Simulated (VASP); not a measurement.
ZnSnN2, 4 atoms in the cell. The typed cell holds 4 atoms: a = 5.465 Å, b = 5.465 Å, c = 5.465 Å, α = 33.69°, β = 33.69°, γ = 33.69°. 

```yaml
Program: VASP 6.6.1
Task: single point
Functional: PBE
Potentials_or_basis: VASP PAW PBE potentials, release 64 (Zn, Sn_d, N)
Cutoff: 520 eV
k_mesh: 6 × 6 × 6
Occupations: fermi-dirac, width 0.146 eV
Spin: no spin polarisation
Dipole_correction: no
Further_INCAR_settings: ALGO = Normal; EDIFF = 1e-06; NBANDS = 26
```

Potentials or basis: VASP PAW PBE potentials, release 64 (Zn, Sn_d, N).

Launch:

```sh
$ cat potpaw_PBE.64/Zn/POTCAR potpaw_PBE.64/Sn_d/POTCAR potpaw_PBE.64/N/POTCAR > POTCAR
$ mpirun -np 1 vasp_std > vasp.out
```

Hardware: 1 thread of AMD EPYC 9R45 (Zen 5) (shared host).

Question: Estimate the wall time of this run.

Answer: It took 2.7 min on 1 thread of AMD EPYC 9R45 (Zen 5), on a shared host, peak memory 0.3 GiB. Counts: scf iterations 14, k points 112.
